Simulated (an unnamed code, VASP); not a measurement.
**Al9H: VASP beside the unnamed code**

Contents of INCAR:

```
PREC = Accurate ; ENCUT = 520
EDIFF = 1E-6 ; ISMEAR = 0
SIGMA = 0.1 ; LREAL = False
LASPH = True ; NELM = 80
ALGO = Normal ; ISIF = 2
LWAVE = False ; LCHARG = True
LDIPOL = True ; IDIPOL = 3
DIPOL = 0.5 0.5 0.313 ; GGA = PE
LELF = True ; LVHAR = True
LVACPOTAV = True ; NBANDS = 25
```

KPOINTS

```
regular mesh
0
Gamma
  9 3 1
```

The input POSCAR:

```
Al9H
1.0
    2.8543223330      0.0000000000      0.0000000000
   -1.4271611665      9.7033329366      0.0000000000
    0.0000000000      0.0000000000     21.7902708969
Al H
9 1
Direct
    0.5324485604      0.0648971207      0.1835681630
    0.6709687938      0.3419375876      0.2292758741
    0.2986728405      0.5973456810      0.2384174163
    0.9263768872      0.8527537744      0.2475589585
    0.0639738222      0.1277383808      0.2937147080
    0.1995905480      0.4042696935      0.3452583266
    0.8288544886      0.6597110299      0.3524478004
    0.4526361687      0.9111292155      0.3607640453
    0.5925232094      0.1814597089      0.4034034702
    0.9675232094      0.5564597089      0.4800431783
```

Input for the unnamed code:

```yaml
crystal:
  lattice:
    - [2.854322333, 0.0, 0.0]
    - [-1.4271611665, 9.7033329366, 0.0]
    - [0.0, 0.0, 21.7902708969]
  atoms:
    - { symbol: Al, position: [0.5324485604, 0.0648971207, 0.183568163] }
    - { symbol: Al, position: [0.6709687938, 0.3419375876, 0.2292758741] }
    - { symbol: Al, position: [0.2986728405, 0.597345681, 0.2384174163] }
    - { symbol: Al, position: [0.9263768872, 0.8527537744, 0.2475589585] }
    - { symbol: Al, position: [0.0639738222, 0.1277383808, 0.293714708] }
    - { symbol: Al, position: [0.199590548, 0.4042696935, 0.3452583266] }
    - { symbol: Al, position: [0.8288544886, 0.6597110299, 0.3524478004] }
    - { symbol: Al, position: [0.4526361687, 0.9111292155, 0.3607640453] }
    - { symbol: Al, position: [0.5925232094, 0.1814597089, 0.4034034702] }
    - { symbol: H, position: [0.9675232094, 0.5564597089, 0.4800431783] }
basis:
  ecutwfc: 420
kpoints:
  mp_grid: { grid: [9, 3, 1] }
hamiltonian:
  xc: pbe
scf:
  occupations: { method: gaussian, width: 0.1 }
output:
  forces: true
  eigenvalues: true
efield:
  axis: 3
  dipole_correction: true
  ramp_width: 0.04
```

Alike in both runs: task single point; functional PBE; k mesh 9 × 3 × 1; occupations gaussian, width 0.1 eV; no spin polarisation.

|  | VASP | unnamed code |
| --- | --- | --- |
| version | VASP 6.6.1 | unnamed code |
| potentials or method | VASP PAW PBE potentials, release 64 (Al, H) | scalar-relativistic, plane waves, PAW |
| plane-wave cutoff (eV) | 520 | 420 |
| valence electrons in the cell | 28 | 28 |

|  | VASP | unnamed code | unnamed code less VASP |
| --- | --- | --- | --- |
| gap on the k mesh at the Fermi level (eV) | none | none | - |
| rms of the force components (eV/Å) | 0.192 | 0.193 | +0.0002 |
| work function, face that differs most (eV) | 5.40 | 5.40 | -0.002 |

Atom by atom the forces differ by 0.001 eV/Å (rms over components). A gap of «none» marks a metal or a gap that the smearing closes.

Cost of the runs:

|  | VASP | unnamed code |
| --- | --- | --- |
| wall time | not given | 9 s |
| run on | 1 core | 1 thread |
| processor | AMD EPYC 7R13 (Zen 3) | Intel Xeon 6975P-C (Granite Rapids) |
| launch command | `mpirun -np 1 vasp_std > vasp.out` | `dft run input.yaml --threads 1 --pin off --max-ram 3072MiB --backend cpu --events-out ev --progress --plain --runs-dir out` |

Each run was timed once on a shared host, so it is rough. A run may also have computed things that aren't shown. The unnamed code was a development build.
